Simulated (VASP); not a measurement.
A run of VASP 6.6.1 is set up as follows.

Contents of INCAR:

```
SYSTEM = TaMo2C3
PREC = Accurate
ENCUT = 520
EDIFF = 1E-7
ISMEAR = 0
SIGMA = 0.1
LREAL = .FALSE.
LASPH = .TRUE.
NELM = 80
ALGO = Normal
ISIF = 2
LWAVE = .FALSE.
LCHARG = .FALSE.
GGA = PE
NBANDS = 34
```

KPOINTS

```
regular mesh
0
G
  12 12 12
  0 0 0
```

File POSCAR:

```
TaMo2C3
1.0
    2.3590479138      1.3619969481      5.1907089491
   -2.3590479138      1.3619969481      5.1907089491
    0.0000000000     -2.7239938961      5.1907089491
Ta Mo C
1 2 3
Direct
    0.1837147734      0.1837147734      0.1837147734
    0.4499321415      0.4499321415      0.4499321415
    0.6125189115      0.6125189115      0.6125189115
    0.4227963336      0.1075827265      0.4227963336
    0.1075827265      0.4227963336      0.4227963336
    0.4227963336      0.4227963336      0.1075827265
```

Potentials or basis: VASP PAW PBE potentials, release 64 (Ta_pv, Mo_sv, C).

The run is started by

```sh
$ cat potpaw_PBE.64/Ta_pv/POTCAR potpaw_PBE.64/Mo_sv/POTCAR potpaw_PBE.64/C/POTCAR > POTCAR
$ mpirun -np 1 vasp_std > vasp.out
```

Task: Predict the largest force.

Result: 0.119 eV/Å.

Task: Estimate the band gap on the k mesh.

Result: Zero (an odd number of electrons rules out a gap without spin polarisation).

Task: Estimate the pressure.

Result: 0.3 GPa.

Forces on the atoms (eV/Å):
```
Ta   0.000  0.000 -0.049
Mo   0.000  0.000  0.016
Mo   0.000  0.000  0.026
C    0.103 -0.059  0.002
C   -0.103 -0.059  0.002
C    0.000  0.119  0.002
```

Caveat: spin-orbit coupling is left out, which moves the levels of the heavy elements; an odd number of electrons without spin polarisation forces a metal; a magnetic or distorted state may lie lower.

Run time: the PBE single point behind this (6 atoms in its input) needed 14 min (wall time) on one MPI rank of AMD EPYC 9R45 (Zen 5). The host was shared, so the time is rough.
